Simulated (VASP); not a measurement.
The system is Be4InN.

```
Be In N
1.0
     3.33633    0.00000    0.00000
     0.00000    3.33633    0.00000
     0.00000    0.00000    5.54944
Be In N
4 1 1
Direct
  0.50000 0.00000 0.69755
  0.00000 0.50000 0.30245
  0.50000 0.00000 0.30245
  0.00000 0.50000 0.69755
  0.00000 0.00000 0.00000
  0.50000 0.50000 0.50000
```

The cell was generated, and may not be a known phase.

```yaml
Program: VASP 6.6.1
Task: relaxation of cell and atoms
Functional: PBE
Potentials_or_basis: VASP PAW PBE potentials, release 64 (Be, In_d, N)
Cutoff: 600 eV
k_mesh: 6 × 6 × 4
Occupations: gaussian, width 0.1 eV
Spin: no spin polarisation
```

At the start: pressure 6.5 GPa; volume 10.30 Å³/atom.

**Question.** Where does the relaxation end?

**Answer.** Over 14 steps the energy falls by 173.5 meV/atom and the volume is 10.99 Å³/atom (+6.7 %); space group P4/mmm (No. 123, to 0.1 Å) before and after.

Step by step:
```tsv
step	energy change (eV)	largest force (eV/Å)	pressure (GPa)	volume (Å³)
1	0.0000	0.8277	6.52	61.77
2	-0.2773	0.4470	-1.66	65.56
3	-0.3131	0.3472	-4.60	67.52
4	-0.4882	0.2028	-2.37	65.42
5	-0.6442	0.5166	9.60	58.96
6	-0.6768	0.2265	4.12	61.24
7	-0.6812	0.3030	5.49	60.61
8	-0.7597	0.3317	5.92	60.68
9	-0.8920	0.4621	9.00	60.54
10	-1.0243	0.0265	2.90	64.02
11	-1.0314	0.1330	0.84	65.45
12	-1.0319	0.1021	1.23	65.16
13	-1.0394	0.0346	0.50	65.60
14	-1.0409	0.0165	-0.03	65.92
```

Final structure:
```xyz
6
Lattice="2.9963 0.0000 0.0000 0.0000 2.9963 0.0000 0.0000 0.0000 7.3427" Properties=species:S:1:pos:R:3 pbc="T T T"
Be    1.4982    0.0000    4.8498
Be    0.0000    1.4982    2.4928
Be    1.4982    0.0000    2.4928
Be    0.0000    1.4982    4.8498
In    0.0000    0.0000    0.0000
N     1.4982    1.4982    3.6713
```

Caveat: a cell axis changed by over 15 % at a fixed basis, so the end point is rough.

Timing: the PBE cell relaxation behind this (6 atoms in its input) took 6.6 min of wall time on one MPI rank of Intel Xeon 8481C. The command was `mpirun -np 1 vasp_std > vasp.out`. The host was shared, so the time is rough.
